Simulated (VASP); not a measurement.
# Si48H20CO in VASP: further runs, part 2 of 2

VASP 6.6.1.

### Step 3. Single point, PBE+D4

Contents of INCAR:

```
ALGO = Normal
EDIFF = 1E-6
ENCUT = 520
GGA = PE
GGA_COMPAT = F
ISIF = 2
ISMEAR = 0
IVDW = 13
LASPH = T
LCHARG = F
LREAL = Auto
LWAVE = F
NBANDS = 152
NELM = 120
NELMDL = -8
PREC = Accurate
SIGMA = 0.03
```

Contents of KPOINTS:

```
k-points
0
Gamma
  1 1 1
```

Contents of POSCAR:

```
Si48H20CO
1.0
    7.6805938572      7.6805938572      0.0000000000
   -7.6805938572      7.6805938572      0.0000000000
    0.0000000000      0.0000000000     23.4276500000
Si H O C
48 20 1 1
Direct
    0.6840152400      0.3149178100      0.4107913000
    0.8152328300      0.6871980000      0.4088243800
    0.0415818400      0.9589506300      0.4435223200
    0.3134523900      0.1844124100      0.4089175500
    0.9603910600      0.5401769000      0.4379237700
    0.1946158400      0.8059790100      0.4180560300
    0.4585110700      0.0379956200      0.4384910600
    0.5372261900      0.4631507800      0.4388337600
    0.8738047400      0.3882606100      0.3771490500
    0.8917811500      0.8765455500      0.3790246600
    0.1239674100      0.1084630600      0.3788618000
    0.3884091500      0.3746745100      0.3764177200
    0.1118274300      0.6271956700      0.3760978400
    0.3727541400      0.8882162000      0.3755587000
    0.6104644300      0.1248623800      0.3776966300
    0.6254083300      0.6117265200      0.3761620900
   -0.0000567300      0.2483351200      0.3254035400
    0.0004978000      0.7504870200      0.3124044700
    0.2496124500     -0.0000742800      0.3121332400
    0.5005055600      0.2502440700      0.3117967700
    0.2494456600      0.5000293700      0.3243290000
    0.4999909300      0.7504721100      0.3240739200
    0.7513480500      0.0001605700      0.3255624300
    0.7499233400      0.4998841600      0.3115506300
    0.8731036500      0.1267383200      0.2650040800
    0.8770340700      0.6245608400      0.2564448700
    0.1231465200      0.8768942600      0.2560654400
    0.3758626900      0.1234098400      0.2564050000
    0.1260450000      0.3722493000      0.2650653700
    0.3731760300      0.6266267400      0.2645300200
    0.6278697500      0.8740292400      0.2650144900
    0.6239675600      0.3761936000      0.2557633200
    0.7515786400      0.2484249200      0.2022647200
    0.7489180200      0.7513708800      0.2024972500
   -0.0043788800      0.0042918700      0.2025850800
    0.2486791400      0.2511953400      0.2024925900
    0.0039020300      0.4960987100      0.2028814700
    0.2509751600      0.7489803300      0.2024247400
    0.5039349000     -0.0038591300      0.2028663200
    0.4959824800      0.5039434400      0.2025449800
    0.8750000000      0.3750000000      0.1455075500
    0.8750000000      0.8750000000      0.1455075500
    0.1250000000      0.1250000000      0.1455075500
    0.3750000000      0.3750000000      0.1455075500
    0.1250000000      0.6250000000      0.1455075500
    0.3750000000      0.8750000000      0.1455075500
    0.6250000000      0.1250000000      0.1455075500
    0.6250000000      0.6250000000      0.1455075500
    0.9516281900      0.2983718100      0.1067115100
    0.7983718100      0.4516281900      0.1067115100
    0.9516281900      0.7983718100      0.1067115100
    0.7983718100      0.9516281900      0.1067115100
    0.2016281900      0.0483718100      0.1067115100
    0.0483718100      0.2016281900      0.1067115100
    0.4516281900      0.2983718100      0.1067115100
    0.2983718100      0.4516281900      0.1067115100
    0.2016281900      0.5483718100      0.1067115100
    0.0483718100      0.7016281900      0.1067115100
    0.4516281900      0.7983718100      0.1067115100
    0.2983718100      0.9516281900      0.1067115100
    0.7016281900      0.0483718100      0.1067115100
    0.5483718100      0.2016281900      0.1067115100
    0.7016281900      0.5483718100      0.1067115100
    0.5483718100      0.7016281900      0.1067115100
    0.3264418200      0.6862658900      0.4838468700
    0.1296843100      0.6313331700      0.5256779100
    0.1214296800      0.7916652800      0.5444897700
    0.2404940200      0.6969200600      0.5753450500
    0.2640628500      0.7499276500      0.4906378300
    0.1828684300      0.7131906500      0.5377769600
```

Potentials or basis: VASP PAW PBE potentials, release 64 (Si, H, O, C).

Started as:

```bash
cat potpaw_PBE.64/Si/POTCAR potpaw_PBE.64/H/POTCAR potpaw_PBE.64/O/POTCAR potpaw_PBE.64/C/POTCAR > POTCAR
mpirun -np 1 vasp_gam > vasp.out
```

OUTCAR:

```text
EDIFF = 1E-6
   ENCUT = 520
   GGA = PE
   ISIF = 2
   ISMEAR = 0
   IVDW = 13
   LASPH = T
   LREAL = Auto
   NELM = 120
   NELMDL = -8
   PREC = Accurate

 ion  position               nearest neighbor table
   1  0.684  0.315  0.411-  15 2.35   9 2.35   8 2.36  20 3.14
   2  0.815  0.687  0.409-  10 2.33   5 2.35  16 2.35  18 3.10  24 3.14
   3  0.042  0.959  0.444-  10 2.39  11 2.39   6 2.42
   4  0.313  0.184  0.409-  11 2.33   7 2.34  12 2.35  19 3.10  20 3.13
   5  0.960  0.540  0.438-   2 2.35   9 2.37  13 2.39
   6  0.195  0.806  0.418-  69 1.96  14 2.35  13 2.36   3 2.42
   7  0.459  0.038  0.438-   4 2.34  15 2.38  14 2.38
[... 505 lines left out ...]
  Total      13.25246     2.09760    -2.93426    -0.05028    -0.06855    -0.00296
  in kB       7.68173     1.21587    -1.70083    -0.02914    -0.03974    -0.00171
  external pressure =        2.40 kB  Pullay stress =        0.00 kB

 VOLUME and BASIS-vectors are now :
 -----------------------------------------------------------------------------
  energy-cutoff  :      520.00
  volume of cell :     2764.07
      direct lattice vectors                 reciprocal lattice vectors
     7.680593857  7.680593857  0.000000000     0.065099133  0.065099133  0.000000000
    -7.680593857  7.680593857  0.000000000    -0.065099133  0.065099133  0.000000000
     0.000000000  0.000000000 23.427650000     0.000000000  0.000000000  0.042684606

 POSITION                                       TOTAL-FORCE (eV/Angst)
 -----------------------------------------------------------------------------------
      2.83489      7.67240      9.62387        -0.069511     -0.001503     -0.120323
      0.98338     11.53956      9.57779         0.071016     -0.005279     -0.111953
     -7.04594      7.68468     10.39069        -0.022290      0.000350     -0.027940
      0.99110      3.82390      9.57998         0.070635      0.004121     -0.113475
      3.22749     11.52525     10.25952        -0.034634     -0.001285     -0.039113
     -4.69563      7.68516      9.79407         0.003242      0.009380     -0.010577
[... 62 lines left out ...]
     -3.73173      7.78805     11.49449        -0.028294      0.011976     -0.049461
     -4.07319      6.88227     12.59885        -0.035932     -0.028058      0.046006
 -----------------------------------------------------------------------------------
    total drift:                                0.003522     -0.005277      0.026001

  FREE ENERGIE OF THE ION-ELECTRON SYSTEM (eV)
  ---------------------------------------------------
  free  energy   TOTEN  =      -344.5455868047 eV

  energy  without entropy=     -344.5455868047  energy(sigma->0) =     -344.54558680
```

stdout:

```text
POSCAR found type information on POSCAR SiH O C
 POSCAR found :  4 types and      70 ions
 scaLAPACK will be used
 LDA part: xc-table for (Slater+PW92), standard interpolation
 POSCAR, INCAR and KPOINTS ok, starting setup
 FFT: planning ... GRIDC
 FFT: planning ... GRID_SOFT
 FFT: planning ... GRID
 WAVECAR not read
 entering main loop
```

Wall time 38 min (1 thread of Oxide Virtual Turin-like, shared host); peak memory 2 GiB.

What came out:

* Free energy: -344.5456 eV
* Largest force: 0.326 eV/Å
* Dispersion energy per atom: -0.197 eV

Forces on the atoms (eV/Å):
```
Si  -0.070 -0.002 -0.120
Si   0.071 -0.005 -0.112
Si  -0.022  0.000 -0.028
Si   0.071  0.004 -0.113
Si  -0.035 -0.001 -0.039
Si   0.003  0.009 -0.011
Si  -0.033  0.001 -0.038
Si   0.033  0.000 -0.039
Si  -0.036 -0.017  0.002
Si   0.014 -0.024 -0.005
Si   0.015  0.024 -0.007
Si   0.037 -0.016  0.005
Si  -0.017 -0.033 -0.013
Si  -0.018  0.034 -0.011
Si  -0.039  0.015  0.003
Si   0.037  0.016  0.005
Si   0.003 -0.002 -0.004
Si  -0.016 -0.031  0.022
Si  -0.016  0.034  0.023
Si   0.001  0.002  0.064
Si   0.002 -0.001 -0.002
Si   0.002  0.001 -0.002
Si   0.004  0.001 -0.005
Si   0.001 -0.002  0.065
Si   0.001  0.000  0.003
Si  -0.003 -0.001  0.015
Si  -0.002  0.000  0.005
Si  -0.003  0.001  0.015
Si  -0.002  0.001  0.003
Si   0.001  0.000  0.004
Si   0.000 -0.001  0.004
Si   0.001 -0.001  0.011
Si   0.002  0.000  0.018
Si  -0.002  0.000  0.017
Si   0.003  0.000  0.014
Si  -0.002  0.001  0.017
Si   0.000  0.001  0.017
Si   0.003  0.000  0.017
Si   0.000  0.000  0.017
Si   0.001  0.001  0.016
Si   0.313  0.017 -0.042
Si  -0.318 -0.003 -0.066
Si  -0.317  0.002 -0.052
Si  -0.321 -0.020 -0.053
Si   0.321 -0.020 -0.031
Si   0.318  0.018 -0.025
Si   0.314 -0.015 -0.047
Si  -0.317  0.019 -0.041
H   -0.280 -0.013 -0.016
H    0.254  0.022  0.081
H   -0.255  0.034  0.081
H    0.282 -0.031 -0.021
H   -0.255 -0.034  0.081
H    0.281  0.031 -0.021
H   -0.253  0.021  0.081
H    0.289 -0.027 -0.016
H   -0.287  0.030 -0.018
H    0.256 -0.037  0.080
H   -0.286 -0.030 -0.017
H    0.256  0.036  0.080
H   -0.280  0.016 -0.016
H    0.253 -0.022  0.081
H   -0.253 -0.022  0.081
H    0.288  0.030 -0.016
H    0.083  0.029 -0.013
H    0.007 -0.032 -0.001
H   -0.028  0.002  0.013
H    0.014  0.005  0.025
O   -0.028  0.012 -0.049
C   -0.036 -0.028  0.046
```

Caveat: the k points lie up to 0.58 Å⁻¹ apart; there is no dipole correction, which matters where the two faces differ.

### Step 4. Single point, PBE+D3(BJ)

Contents of INCAR:

```
PREC = Accurate ; ENCUT = 520
EDIFF = 1E-6 ; ISMEAR = 0
SIGMA = 0.03 ; LREAL = Auto
LASPH = True ; NELM = 120
ALGO = Normal ; ISIF = 2
LWAVE = False ; LCHARG = True
LDIPOL = True ; IDIPOL = 3
DIPOL = 0.5 0.5 0.267 ; GGA = PE
IVDW = 12 ; LELF = True
LVHAR = True ; LVACPOTAV = True
NBANDS = 152 ; GGA_COMPAT = False
NELMDL = -8
```

Contents of KPOINTS:

```
Automatic mesh
0
Gamma
  1 1 1
```

POSCAR is that of step 3.

Started as:

```bash
cat potpaw_PBE.64/Si/POTCAR potpaw_PBE.64/H/POTCAR potpaw_PBE.64/O/POTCAR potpaw_PBE.64/C/POTCAR > POTCAR
mpirun -np 1 vasp_gam > vasp.out
```

Run time: 38 min. Hardware: 1 thread of Oxide Virtual Turin-like, shared host; peak memory 2 GiB.

It converged, with:

- Free energy: -343.5650 eV
- Largest force: 0.330 eV/Å
- Dispersion energy per atom: -0.184 eV

Forces in eV/Å, atoms in the order of the input:
```
Si   0.005  0.000 -0.012
Si  -0.005 -0.004 -0.005
Si   0.003  0.000 -0.010
Si  -0.004  0.001 -0.007
Si   0.002  0.000 -0.002
Si  -0.006  0.009 -0.006
Si   0.003 -0.001 -0.003
Si  -0.011  0.000 -0.001
Si  -0.002 -0.004 -0.003
Si   0.001 -0.004 -0.001
Si   0.002  0.004 -0.003
Si   0.003 -0.004  0.000
Si  -0.001  0.004  0.001
Si  -0.002 -0.002  0.003
Si  -0.003  0.002 -0.001
Si   0.003  0.004  0.001
Si   0.002 -0.003 -0.001
Si   0.001  0.002 -0.003
Si   0.001  0.001 -0.001
Si   0.000  0.001  0.002
Si  -0.001  0.001  0.002
Si  -0.001 -0.001  0.002
Si   0.003  0.002 -0.002
Si   0.000 -0.002  0.005
Si   0.001  0.000 -0.004
Si  -0.001 -0.001  0.002
Si  -0.001  0.000  0.002
Si  -0.002  0.002  0.002
Si  -0.001  0.002 -0.003
Si   0.000  0.000 -0.001
Si   0.000 -0.002 -0.003
Si   0.000 -0.001  0.001
Si   0.000  0.000  0.001
Si   0.000  0.000  0.000
Si   0.005  0.000 -0.002
Si   0.000  0.001  0.000
Si  -0.003  0.001  0.001
Si   0.001  0.000  0.001
Si  -0.003 -0.001  0.001
Si   0.003  0.001 -0.001
Si   0.312  0.017 -0.066
Si  -0.317 -0.003 -0.090
Si  -0.317  0.002 -0.077
Si  -0.320 -0.020 -0.077
Si   0.320 -0.020 -0.055
Si   0.317  0.018 -0.049
Si   0.313 -0.015 -0.071
Si  -0.317  0.019 -0.065
H   -0.281 -0.013 -0.010
H    0.255  0.022  0.087
H   -0.256  0.034  0.087
H    0.283 -0.031 -0.015
H   -0.256 -0.034  0.087
H    0.282  0.031 -0.014
H   -0.254  0.021  0.087
H    0.290 -0.027 -0.009
H   -0.288  0.030 -0.011
H    0.257 -0.037  0.086
H   -0.287 -0.030 -0.011
H    0.257  0.036  0.086
H   -0.280  0.016 -0.010
H    0.254 -0.022  0.087
H   -0.254 -0.022  0.087
H    0.288  0.030 -0.009
H    0.079  0.027 -0.024
H    0.005 -0.028 -0.008
H   -0.026  0.003  0.003
H    0.015  0.006  0.020
O   -0.036  0.008 -0.046
C   -0.032 -0.027  0.046
```

Levels at points of the mesh, in eV from the Fermi level:
```
           k point  band 109  band 110  band 111  band 112  band 113  band 114
(0.00, 0.00, 0.00)     -0.32     -0.16     -0.14      0.34      1.01      1.10
```

Caveat: the k points lie up to 0.58 Å⁻¹ apart.

### Step 5. Single point, PBE+D3(BJ)

Contents of INCAR:

```
PREC     = Accurate       # precision mode
ENCUT    = 520            # plane-wave cutoff, eV
EDIFF    = 1E-6           # SCF threshold, eV
ISMEAR   = 0              # smearing method
SIGMA    = 0.03           # smearing width, eV
LREAL    = Auto         
LASPH    = True           # aspherical terms in the spheres
NELM     = 120            # most SCF steps
ALGO     = Normal         # electronic algorithm
ISIF     = 2              # what is computed and relaxed
LWAVE    = False          # write WAVECAR
LCHARG   = False          # write CHGCAR
GGA      = PE             # functional
IVDW     = 12             # dispersion correction
NBANDS   = 152            # bands
GGA_COMPAT= False        
NELMDL   = -8
```

KPOINTS is that of step 4.

Contents of POSCAR:

```
Si48H20CO
1.0
    7.6805938572      7.6805938572      0.0000000000
   -7.6805938572      7.6805938572      0.0000000000
    0.0000000000      0.0000000000     23.4276500000
Si H O C
48 20 1 1
Direct
    0.6840152372      0.3149178076      0.4107913016
    0.8152328276      0.6871979989      0.4088243834
    0.0415818377      0.9589506281      0.4435223227
    0.3134523949      0.1844124056      0.4089175518
    0.9603910571      0.5401769046      0.4379237730
    0.1946158412      0.8059790068      0.4180560310
    0.4585110738      0.0379956244      0.4384910642
    0.5372261859      0.4631507781      0.4388337551
    0.8738047354      0.3882606090      0.3771490533
    0.8917811499      0.8765455464      0.3790246639
    0.1239674110      0.1084630624      0.3788618025
    0.3884091480      0.3746745083      0.3764177250
    0.1118274343      0.6271956736      0.3760978439
    0.3727541371      0.8882161959      0.3755587026
    0.6104644326      0.1248623822      0.3776966266
    0.6254083341      0.6117265195      0.3761620920
   -0.0000567291      0.2483351181      0.3254035378
    0.0004978042      0.7504870157      0.3124044660
    0.2496124482     -0.0000742837      0.3121332432
    0.5005055584      0.2502440717      0.3117967703
    0.2494456572      0.5000293689      0.3243289952
    0.4999909346      0.7504721079      0.3240739169
    0.7513480467      0.0001605743      0.3255624275
    0.7499233432      0.4998841567      0.3115506317
    0.8731036512      0.1267383235      0.2650040795
    0.8770340708      0.6245608388      0.2564448707
    0.1231465224      0.8768942647      0.2560654425
    0.3758626876      0.1234098393      0.2564050030
    0.1260450001      0.3722493032      0.2650653696
    0.3731760258      0.6266267421      0.2645300152
    0.6278697533      0.8740292426      0.2650144852
    0.6239675599      0.3761936032      0.2557633197
    0.7515786423      0.2484249194      0.2022647169
    0.7489180206      0.7513708802      0.2024972525
   -0.0043788847      0.0042918663      0.2025850850
    0.2486791369      0.2511953450      0.2024925888
    0.0039020257      0.4960987125      0.2028814719
    0.2509751586      0.7489803310      0.2024247437
    0.5039349000     -0.0038591282      0.2028663177
    0.4959824795      0.5039434435      0.2025449805
    0.8750000000      0.3750000000      0.1455075500
    0.8750000000      0.8750000000      0.1455075500
    0.1250000000      0.1250000000      0.1455075500
    0.3750000000      0.3750000000      0.1455075500
    0.1250000000      0.6250000000      0.1455075500
    0.3750000000      0.8750000000      0.1455075500
    0.6250000000      0.1250000000      0.1455075500
    0.6250000000      0.6250000000      0.1455075500
    0.9516281900      0.2983718100      0.1067115100
    0.7983718100      0.4516281900      0.1067115100
    0.9516281900      0.7983718100      0.1067115100
    0.7983718100      0.9516281900      0.1067115100
    0.2016281900      0.0483718100      0.1067115100
    0.0483718100      0.2016281900      0.1067115100
    0.4516281900      0.2983718100      0.1067115100
    0.2983718100      0.4516281900      0.1067115100
    0.2016281900      0.5483718100      0.1067115100
    0.0483718100      0.7016281900      0.1067115100
    0.4516281900      0.7983718100      0.1067115100
    0.2983718100      0.9516281900      0.1067115100
    0.7016281900      0.0483718100      0.1067115100
    0.5483718100      0.2016281900      0.1067115100
    0.7016281900      0.5483718100      0.1067115100
    0.5483718100      0.7016281900      0.1067115100
    0.3264418163      0.6862658860      0.4838468694
    0.1296843070      0.6313331705      0.5256779148
    0.1214296831      0.7916652782      0.5444897674
    0.2404940199      0.6969200610      0.5753450500
    0.2640628495      0.7499276482      0.4906378258
    0.1828684317      0.7131906474      0.5377769596
```

Started as:

```bash
cat potpaw_PBE.64/Si/POTCAR potpaw_PBE.64/H/POTCAR potpaw_PBE.64/O/POTCAR potpaw_PBE.64/C/POTCAR > POTCAR
mpirun -np 1 vasp_gam > vasp.out
```

It took 19 min on 1 thread of Oxide Virtual Turin-like, shared host; peak memory 2 GiB.

The run converged. Its results:

```yaml
Free_energy: -343.5698 eV
Largest_force: 0.329 eV/Å
Dispersion_energy_per_atom: -0.184 eV
```

Forces in eV/Å, atoms in the order of the input:
```
Si   0.003  0.000 -0.011
Si  -0.003 -0.003 -0.005
Si   0.001  0.000 -0.011
Si  -0.003  0.001 -0.006
Si   0.002  0.000 -0.005
Si   0.002  0.010  0.008
Si   0.003 -0.001 -0.005
Si  -0.008  0.000 -0.003
Si  -0.003 -0.003 -0.004
Si   0.002 -0.003 -0.002
Si   0.003  0.003 -0.004
Si   0.004 -0.003 -0.001
Si  -0.002  0.003 -0.001
Si  -0.004 -0.002  0.001
Si  -0.005  0.002 -0.002
Si   0.005  0.003  0.000
Si   0.002 -0.003  0.000
Si   0.002  0.001 -0.002
Si   0.001  0.002 -0.001
Si   0.000  0.000  0.004
Si  -0.001  0.001  0.003
Si  -0.001 -0.001  0.003
Si   0.003  0.002 -0.002
Si   0.000 -0.002  0.006
Si   0.001  0.000 -0.003
Si  -0.001 -0.001  0.002
Si  -0.001  0.000  0.001
Si  -0.002  0.001  0.002
Si  -0.001  0.002 -0.003
Si   0.000  0.000 -0.001
Si   0.000 -0.002 -0.002
Si   0.000 -0.001  0.001
Si  -0.001  0.000  0.001
Si   0.001  0.000  0.000
Si   0.006  0.000 -0.002
Si   0.001  0.001  0.000
Si  -0.003  0.001  0.001
Si   0.000  0.000  0.002
Si  -0.004 -0.001  0.001
Si   0.004  0.001 -0.001
Si   0.313  0.017 -0.060
Si  -0.318 -0.003 -0.084
Si  -0.317  0.002 -0.071
Si  -0.320 -0.020 -0.071
Si   0.320 -0.020 -0.050
Si   0.317  0.018 -0.043
Si   0.313 -0.015 -0.065
Si  -0.317  0.019 -0.059
H   -0.281 -0.013 -0.013
H    0.255  0.022  0.085
H   -0.257  0.034  0.084
H    0.283 -0.031 -0.018
H   -0.257 -0.034  0.084
H    0.283  0.031 -0.018
H   -0.255  0.021  0.084
H    0.290 -0.027 -0.013
H   -0.289  0.030 -0.014
H    0.257 -0.037  0.083
H   -0.288 -0.030 -0.014
H    0.257  0.036  0.083
H   -0.281  0.016 -0.013
H    0.255 -0.022  0.084
H   -0.255 -0.022  0.085
H    0.289  0.030 -0.012
H    0.076  0.028 -0.021
H    0.005 -0.026 -0.007
H   -0.024  0.003  0.006
H    0.013  0.005  0.019
O   -0.036  0.011 -0.066
C   -0.035 -0.033  0.057
```

Levels at points of the mesh, in eV from the Fermi level:
| k point | band 109 | band 110 | band 111 | band 112 | band 113 | band 114 |
| --- | --- | --- | --- | --- | --- | --- |
| (0.00, 0.00, 0.00) | -0.40 | -0.23 | -0.22 | 0.26 | 0.93 | 1.01 |

Caveat: the k points lie up to 0.58 Å⁻¹ apart; there is no dipole correction, which matters where the two faces differ.

### Step 6. The runs side by side

| level | dipole correction | largest force (eV/Å) |
| --- | --- | --- |
| revPBE+D3(BJ) | no | 0.33 |
| PBE+D4 | no | 0.33 |
| PBE+D3(BJ) | yes | 0.33 |
| PBE+D3(BJ) | no | 0.33 |

Alike in all rows: task single point; potentials or basis VASP PAW PBE potentials, release 64 (Si, H, O, C); no spin polarisation; cell as given; k mesh 1 × 1 × 1; cutoff (eV) 520; smearing gaussian 0.03 eV.

Caveats: all runs use coarse meshes; there is no dipole correction, which matters where the two faces differ (at least some runs); the PAW data sets were made with another functional, which shifts forces and pressure a little (at least some runs).

Absolute energies hang on the potentials; compare differences alone.
